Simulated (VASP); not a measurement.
# K3Ta4SnO12 in VASP: notebook

K3Ta4SnO12 is run at these levels: PBEsol; tasks: single point.

Program: VASP 6.6.1. These are calculated values, not measurements. Logs are shortened: lines on timing, memory, paths and dates and some standing lists are left out, and cuts for length are marked.

## 1. The cell of the first run

The cell holds a repeated cell, 40 atoms: a = 7.971 Å, b = 7.971 Å, c = 7.971 Å, α = 90.00°, β = 90.00°, γ = 90.00°.

## 2. Single point, PBEsol

Contents of INCAR:

```
SYSTEM = K3Ta4SnO12
ALGO = Normal
EDIFF = 1E-6
ENCUT = 520
GGA = PS
GGA_COMPAT = .FALSE.
ISIF = 2
ISMEAR = -1
ISYM = -1
LASPH = .TRUE.
LCHARG = .TRUE.
LELF = .TRUE.
LREAL = Auto
LVHAR = .TRUE.
LWAVE = .FALSE.
NBANDS = 183
NELM = 120
PREC = Accurate
SIGMA = 0.05
```

Contents of KPOINTS:

```
explicit points
1
Reciprocal
  0.25000000   0.25000000   0.25000000 1
```

Contents of POSCAR:

```
K3Ta4SnO12
1.0
    7.9708780000      0.0000000000      0.0000000000
    0.0000000000      7.9708780000      0.0000000000
    0.0000000000      0.0000000000      7.9708780000
Sn K Ta O
2 6 8 24
Direct
    0.0011150000      0.9458200000      0.0013970000
    0.5010270000      0.4457140000      0.5011810000
    0.0012260000      0.9984200000      0.5003260000
    0.0009760000      0.4948520000      0.9998560000
    0.0012510000      0.4985020000      0.5003760000
    0.5012970000      0.9985100000      0.0003510000
    0.5007800000      0.9947730000      0.4998660000
    0.5012510000      0.4984450000      0.0003710000
    0.2468750000      0.2467800000      0.2459370000
    0.2475390000      0.2445980000      0.7535350000
    0.2554300000      0.7463120000      0.2542480000
    0.2543630000      0.7447950000      0.7467190000
    0.7542560000      0.2447660000      0.2466990000
    0.7553480000      0.2463690000      0.7542790000
    0.7476050000      0.7445090000      0.2535650000
    0.7470240000      0.7468040000      0.7460480000
    0.2546750000      0.2518700000      0.9999980000
    0.2594420000      0.2639180000      0.5000300000
    0.2423080000      0.7650140000      0.9990330000
    0.2487530000      0.7512920000      0.4991540000
    0.7484580000      0.2515350000      0.9991460000
    0.7423060000      0.2649530000      0.4990210000
    0.7594960000      0.7641200000      0.0001170000
    0.7550310000      0.7519820000      0.5000440000
    0.0010400000      0.2518100000      0.2541720000
    0.0002390000      0.2517510000      0.7475670000
    0.0001860000      0.7648080000      0.2412850000
    0.0012320000      0.7640170000      0.7582360000
    0.5011030000      0.2639830000      0.2583520000
    0.5000920000      0.2652580000      0.7413390000
    0.5002980000      0.7515560000      0.2475000000
    0.5011290000      0.7520950000      0.7542690000
    0.2532740000      0.0036490000      0.2520820000
    0.2533400000      0.0032330000      0.7444240000
    0.2453400000      0.5038190000      0.2438750000
    0.2461230000      0.5032190000      0.7520400000
    0.7458390000      0.0031450000      0.2518550000
    0.7451260000      0.0039750000      0.7439870000
    0.7535050000      0.5031410000      0.2444560000
    0.7535330000      0.5038420000      0.7522020000
```

Potentials or basis: VASP PAW PBE potentials, release 64 (Sn_d, K_sv, Ta_pv, O).

Command:

```sh
$ cat potpaw_PBE.64/Sn_d/POTCAR potpaw_PBE.64/K_sv/POTCAR potpaw_PBE.64/Ta_pv/POTCAR potpaw_PBE.64/O/POTCAR > POTCAR
$ mpirun -np 1 vasp_std > vasp.out
```

OUTCAR:

```text
SYSTEM = K3Ta4SnO12
   EDIFF = 1E-6
   ENCUT = 520
   GGA = PS
   ISIF = 2
   ISMEAR = -1
   ISYM = -1
   LASPH = .TRUE.
   LREAL = Auto
   NELM = 120
   PREC = Accurate

 ion  position               nearest neighbor table
   1  0.001  0.946  0.001-  27 2.40  19 2.40  23 2.41  28 2.42  15 3.27  11 3.27  16 3.28  12 3.28
                             4 3.59  13 3.66   9 3.66  10 3.67  14 3.67
   2  0.501  0.446  0.501-  30 2.39  22 2.40  18 2.41  29 2.42  10 3.27  14 3.27  13 3.28   9 3.28
                             7 3.59  12 3.66  16 3.66  15 3.66  11 3.67
   3  0.001  0.998  0.500-  24 2.78  28 2.78  27 2.78  20 2.79  34 2.80  25 2.82  38 2.82  33 2.82
                            26 2.82  37 2.84  10 3.43  13 3.44  14 3.44   9 3.44  16 3.46  11 3.46
   4  0.001  0.495  1.000-  35 2.75  39 2.77  36 2.78  40 2.79  26 2.79  21 2.80  17 2.80  25 2.80
                            23 2.88  28 2.88  27 2.89  19 2.89  14 3.40   9 3.41  10 3.42  13 3.42
   5  0.001  0.499  0.500-  25 2.78  22 2.78  18 2.78  26 2.78  36 2.80  40 2.82  24 2.82  20 2.82
                            35 2.82  39 2.84  12 3.43  15 3.44  11 3.44  16 3.44   9 3.46  14 3.46
   6  0.501  0.999  0.000-  32 2.78  19 2.78  23 2.78  31 2.78  37 2.80  33 2.82  17 2.82  21 2.82
                            38 2.82  34 2.84  13 3.43  10 3.44  14 3.44   9 3.44  16 3.46  11 3.46
   7  0.501  0.995  0.500-  38 2.75  34 2.77  37 2.78  33 2.79  20 2.79  31 2.79  24 2.80  32 2.80
                            18 2.88  29 2.88  22 2.89  11 3.40  16 3.41  12 3.42  15 3.42  13 3.48
   8  0.501  0.498  0.000-  30 2.78  29 2.78  17 2.78  21 2.78  39 2.80  35 2.82  32 2.82  31 2.82
                            40 2.82  36 2.84  15 3.43  12 3.44  11 3.44  16 3.44   9 3.46  14 3.46
   9  0.247  0.247  0.246-  33 1.94  25 1.96  17 1.96  18 2.03  29 2.03  35 2.05   2 3.28   4 3.41
                             6 3.44   3 3.44   8 3.46   5 3.46   7 3.50   1 3.66
  10  0.248  0.245  0.754-  34 1.93  17 1.97  26 1.97  30 2.02  18 2.03  36 2.06   2 3.27   4 3.42
                             3 3.43   6 3.44   5 3.47   8 3.47   7 3.48   1 3.67
  11  0.255  0.746  0.254-  35 1.94  31 1.95  20 1.95  19 2.04  27 2.04  33 2.05   1 3.27   7 3.40
                             8 3.44   5 3.44   6 3.46   3 3.46   4 3.50   2 3.67
  12  0.254  0.745  0.747-  36 1.93  32 1.97  20 1.97  19 2.02  28 2.03  34 2.06   1 3.28   7 3.42
                             5 3.43   8 3.44   3 3.47   6 3.47   4 3.48   2 3.66
  13  0.754  0.245  0.247-  37 1.93  25 1.97  21 1.97  22 2.02  29 2.03  39 2.06   2 3.28   4 3.42
                             6 3.43   3 3.44   8 3.47   5 3.47   7 3.48   1 3.66
  14  0.755  0.246  0.754-  38 1.94  21 1.95  26 1.95  22 2.04  30 2.04  40 2.05   2 3.27   4 3.40
                             3 3.44   6 3.44   5 3.46   8 3.46   7 3.50   1 3.67
  15  0.748  0.745  0.254-  39 1.93  24 1.97  31 1.97  27 2.02  23 2.03  37 2.06   1 3.27   7 3.42
                             8 3.43   5 3.44   6 3.47   3 3.47   4 3.48   2 3.66
  16  0.747  0.747  0.746-  40 1.94  32 1.96  24 1.96  23 2.03  28 2.03  38 2.05   1 3.28   7 3.41
                             5 3.44   8 3.44   3 3.46   6 3.46   4 3.50   2 3.66
  17  0.255  0.252  1.000-   9 1.96  10 1.97   8 2.78   4 2.80   6 2.82
  18  0.259  0.264  0.500-  10 2.03   9 2.03   2 2.41   5 2.78   7 2.88
  19  0.242  0.765  0.999-  12 2.02  11 2.04   1 2.40   6 2.78   4 2.89
  20  0.249  0.751  0.499-  11 1.95  12 1.97   3 2.79   7 2.79   5 2.82
  21  0.748  0.252  0.999-  14 1.95  13 1.97   8 2.78   4 2.80   6 2.82
  22  0.742  0.265  0.499-  13 2.02  14 2.04   2 2.40   5 2.78   7 2.89
  23  0.759  0.764  0.000-  15 2.03  16 2.03   1 2.41   6 2.78   4 2.88
  24  0.755  0.752  0.500-  16 1.96  15 1.97   3 2.78   7 2.80   5 2.82
  25  0.001  0.252  0.254-   9 1.96  13 1.97   5 2.78   4 2.80   3 2.82
  26  0.000  0.252  0.748-  14 1.95  10 1.97   5 2.78   4 2.79   3 2.82
  27  0.000  0.765  0.241-  15 2.02  11 2.04   1 2.40   3 2.78   4 2.89
  28  0.001  0.764  0.758-  12 2.03  16 2.03   1 2.42   3 2.78   4 2.88
  29  0.501  0.264  0.258-  13 2.03   9 2.03   2 2.42   8 2.78   7 2.88
  30  0.500  0.265  0.741-  10 2.02  14 2.04   2 2.39   8 2.78
  31  0.500  0.752  0.248-  11 1.95  15 1.97   6 2.78   7 2.79   8 2.82
  32  0.501  0.752  0.754-  16 1.96  12 1.97   6 2.78   7 2.80   8 2.82
  33  0.253  0.004  0.252-   9 1.94  11 2.05   7 2.79   6 2.82   3 2.82
  34  0.253  0.003  0.744-  10 1.93  12 2.06   7 2.77   3 2.80   6 2.84
  35  0.245  0.504  0.244-  11 1.94   9 2.05   4 2.75   8 2.82   5 2.82
  36  0.246  0.503  0.752-  12 1.93  10 2.06   4 2.78   5 2.80   8 2.84
  37  0.746  0.003  0.252-  13 1.93  15 2.06   7 2.78   6 2.80   3 2.84
  38  0.745  0.004  0.744-  14 1.94  16 2.05   7 2.75   3 2.82   6 2.82
  39  0.754  0.503  0.244-  15 1.93  13 2.06   4 2.77   8 2.80   5 2.84
  40  0.754  0.504  0.752-  16 1.94  14 2.05   4 2.79   5 2.82   8 2.82

IMPORTANT INFORMATION: All symmetrisations will be switched off!
NOSYMM: (Re-)initialisation of all symmetry stuff for point group C_1.

----------------------------------------------------------------------------------------

                                     Primitive cell

  volume of cell :     506.4289

  direct lattice vectors                    reciprocal lattice vectors
     7.970878000  0.000000000  0.000000000     0.125456694  0.000000000  0.000000000
     0.000000000  7.970878000  0.000000000     0.000000000  0.125456694  0.000000000
     0.000000000  0.000000000  7.970878000     0.000000000  0.000000000  0.125456694

  length of vectors
     7.970878000  7.970878000  7.970878000     0.125456694  0.125456694  0.125456694

  position of ions in fractional coordinates (direct lattice)
     0.001115000  0.945820000  0.001397000
     0.501027000  0.445714000  0.501181000
     0.001226000  0.998420000  0.500326000
     0.000976000  0.494852000  0.999856000
     0.001251000  0.498502000  0.500376000
     0.501297000  0.998510000  0.000351000
[... 32 lines left out ...]
     0.753505000  0.503141000  0.244456000
     0.753533000  0.503842000  0.752202000

  ion indices of the primitive-cell ions
   primitive index   ion index
                 1           1
                 2           2
                 3           3
                 4           4
                 5           5
                 6           6
[... 32 lines left out ...]
                39          39
                40          40

----------------------------------------------------------------------------------------

 KPOINTS: explicit points

Read explicit list of k-points.

 Found      1 k-points:

 Following reciprocal coordinates:
            Coordinates               Weight
  0.250000  0.250000  0.250000      1.000000
   k-points           NKPTS =      1   k-points in BZ     NKDIM =      1   number of bands    NBANDS=    183
   number of dos      NEDOS =    301   number of ions     NIONS =     40
   total plane-waves  NPLWV = 216000
   dimension x,y,z NGX =    60 NGY =   60 NGZ =   60
   dimension x,y,z NGXF=   120 NGYF=  120 NGZF=  120
   ions per type =               2   6   8  24
   NGX,Y,Z   is equivalent  to a cutoff of  12.51, 12.51, 12.51 a.u.
   NGXF,Y,Z  is equivalent  to a cutoff of  25.03, 25.03, 25.03 a.u.
 SYSTEM =  K3Ta4SnO12
   PREC   = accura    normal or accurate (medium, high low for compatibility)
   ISTART =      0    job   : 0-new  1-cont  2-samecut
   ICHARG =      2    charge: 1-file 2-atom 10-const
   ISPIN  =      1    spin polarized calculation?
   LNONCOLLINEAR =      F non collinear calculations
   LSORBIT =      F    spin-orbit coupling
   LASPH  =      T    aspherical Exc in radial PAW
   ENCUT  =  520.0 eV  38.22 Ry    6.18 a.u.  14.82 14.82 14.82*2*pi/ulx,y,z
   NELM   =    120;   NELMIN=  2; NELMDL= -5     # of ELM steps
   EDIFF  = 0.1E-05   stopping-criterion for ELM
   LREAL  =      T    real-space projection
   EDIFFG = 0.1E-04   stopping-criterion for IOM
   NSW    =      0    number of steps for IOM
   IBRION =     -1    ionic relax: 0-MD 1-quasi-New 2-CG
   NFREE  =      0    steps in history (QN), initial steepest desc. (CG)
   ISIF   =      2    stress and relaxation
   ISYM   =     -1    0-nonsym 1-usesym 2-fastsym
   POTIM  = 0.5000    time-step for ionic-motion
   TEBEG  =    0.0;   TEEND  =   0.0 temperature during run
   PSTRESS=    0.0 pullay stress
   NELECT =     314.0000    total number of electrons
   NUPDOWN=      -1.0000    fix difference up-down
   EMIN   =  10.00;   EMAX   =-10.00  energy-range for DOS
   EFERMI =   0.00;   METHOD = LEGACY
   ISMEAR =    -1;   SIGMA  =   0.05  broadening in eV -4-tet -1-fermi 0-gaus
   EFERMI_NEDOS =   21; number of points for ismear=-14 and -15
   IALGO  =     38    algorithm
   IMIX   =      4    mixing-type and parameters
     AMIX     =   0.40;   BMIX     =  1.00
     AMIX_MAG =   1.60;   BMIX_MAG =  1.00
  volume/ion in A,a.u.               =      12.66        85.44
  Fermi-wavevector in a.u.,A,eV,Ry     =   1.395978  2.638016 26.514413  1.948754
  Thomas-Fermi vector in A             =   2.519377
   LORBIT       =      0    0 simple, 1 ext, 2 COOP (PROOUT), +10 PAW based schemes
   GGA     = PS    functional components
   LHFCALC =     F    Hartree Fock is set to
   AEXX    =    0.0000 exact exchange contribution
   IVDW    =     0    specifies the selected vdW correction
   LEPSILON=     F    determine dielectric tensor
   LRPA    =     F    only Hartree local field effects (RPA)
 non-spin polarized calculation
  energy-cutoff  :      520.00
  volume of cell :      506.43
 maximum number of plane-waves:     13601
 NGX is ok and might be reduce to    60

 number of electron     314.0000028 magnetization

 Free energy of the ion-electron system (eV)
  ---------------------------------------------------
  ext. energy  EPLUGINS =         0.00000000
  ---------------------------------------------------
  free energy    TOTEN  =      -342.93048192 eV

  energy without entropy =     -342.75379746  energy(sigma->0) =     -342.84213969

 E-fermi :   5.5835     XC(G=0): -11.3050

 val. band max:        5.5474901495   @ k =   0.2500   0.2500   0.2500
 cond. band min:       5.6719508526   @ k =   0.2500   0.2500   0.2500
 fundamental gap:      0.1244607031
 Fermi energy:         5.5835387419

 k-point     1 :       0.2500    0.2500    0.2500
  band No.  band energies     occupation
      1     -31.3296      2.00000
      2     -31.3265      2.00000
      3     -31.3117      2.00000
      4     -31.3102      2.00000
      5     -31.2984      2.00000
      6     -31.2968      2.00000
[... 161 lines left out ...]
    168       7.2738      0.00000
    169       7.2832      0.00000
 [bands above 169 left out]

------------------------ aborting loop because EDIFF is reached ----------------------------------------

  FORCE on cell =-STRESS in cart. coord.  units (eV):
  Direction    XX          YY          ZZ          XY          YZ          ZX
  --------------------------------------------------------------------------------------
  -------------------------------------------------------------------------------------
  Total       11.9901778      9.2350645     12.0166160     -1.3576308     -1.3735880     -1.8464977
  in kB       37.9330461     29.2167584     38.0166882     -4.2951049     -4.3455882     -5.8417218
  external PRESSURE =      35.0554976 kB  Pullay stress =       0.0000000 kB

 VOLUME and BASIS-vectors are now :
 -----------------------------------------------------------------------------
  energy-cutoff  :      520.00
  volume of cell :      506.43
      direct lattice vectors                 reciprocal lattice vectors
     7.970878000  0.000000000  0.000000000     0.125456694  0.000000000  0.000000000
     0.000000000  7.970878000  0.000000000     0.000000000  0.125456694  0.000000000
     0.000000000  0.000000000  7.970878000     0.000000000  0.000000000  0.125456694

 POSITION                                       TOTAL-FORCE (eV/Angst)
 -----------------------------------------------------------------------------------
      0.00889      7.53902      0.01114         0.006823      0.034757     -0.002083
      3.99363      3.55273      3.99485         0.003272      0.033355     -0.004969
      0.00977      7.95828      3.98804        -0.002214      0.019116     -0.008944
      0.00778      3.94440      7.96973        -0.002867      0.026710     -0.003636
      0.00997      3.97350      3.98844        -0.001915      0.017644     -0.011408
      3.99578      7.95900      0.00280        -0.005640      0.017883     -0.007901
[... 32 lines left out ...]
      6.00610      4.01048      1.94853         0.013332     -0.102224      0.032373
      6.00632      4.01606      5.99571        -0.000324     -0.088934      0.011507
 -----------------------------------------------------------------------------------
    total drift:                                0.031800     -0.022291      0.020919

  FREE ENERGIE OF THE ION-ELECTRON SYSTEM (eV)
  ---------------------------------------------------
  free  energy   TOTEN  =      -342.9304819204 eV

  energy  without entropy=     -342.7537974644  energy(sigma->0) =     -342.84213969
```

It took 2.8 min on 1 thread of Intel Xeon Platinum 8488C (Sapphire Rapids), shared host; peak memory 0.52 GiB.

Results:

| Property | Result |
| --- | --- |
| Free energy | -342.9305 eV |
| Pressure | 3.5 GPa |
| Largest force | 0.155 eV/Å |

Forces in eV/Å, atoms in the order of the input:
```
Sn   0.007  0.035 -0.002
Sn   0.003  0.033 -0.005
K   -0.002  0.019 -0.009
K   -0.003  0.027 -0.004
K   -0.002  0.018 -0.011
K   -0.006  0.018 -0.008
K    0.003  0.029 -0.005
K   -0.003  0.019 -0.011
Ta   0.013  0.087  0.016
Ta  -0.008  0.142 -0.048
Ta  -0.072  0.091 -0.063
Ta  -0.031  0.132 -0.012
Ta  -0.031  0.126 -0.012
Ta  -0.072  0.092 -0.067
Ta  -0.007  0.148 -0.043
Ta   0.008  0.097  0.006
O    0.004 -0.034 -0.010
O    0.015 -0.008  0.003
O   -0.019 -0.021  0.040
O   -0.024 -0.017  0.044
O   -0.018 -0.022  0.048
O   -0.021 -0.018  0.043
O    0.016 -0.020 -0.005
O   -0.010 -0.035 -0.011
O   -0.014 -0.029 -0.013
O    0.045 -0.028 -0.025
O    0.026 -0.011 -0.020
O   -0.019 -0.019  0.014
O   -0.012 -0.023  0.009
O    0.035 -0.025 -0.022
O    0.049 -0.027 -0.022
O   -0.008 -0.036 -0.014
O    0.007 -0.079  0.014
O    0.021 -0.105  0.033
O    0.027 -0.075  0.040
O    0.018 -0.109  0.022
O    0.031 -0.105  0.029
O    0.038 -0.076  0.038
O    0.013 -0.102  0.032
O    0.000 -0.089  0.012
```

Stress tensor (GPa, compression positive):
```
 3.79 -0.43 -0.58
-0.43  2.92 -0.43
-0.58 -0.43  3.80
```

Levels at points of the mesh, in eV from the Fermi level:
| k point | band 155 | band 156 | band 157 | band 158 | band 159 | band 160 |
| --- | --- | --- | --- | --- | --- | --- |
| (0.25, 0.25, 0.25) | -3.17 | -2.83 | -0.04 | 0.09 | 0.13 | 0.14 |

Caveat: the PAW data sets were made with another functional, which shifts forces and pressure a little; spin-orbit coupling is left out, which moves the levels of the heavy elements.

[end of part 1 of 2]
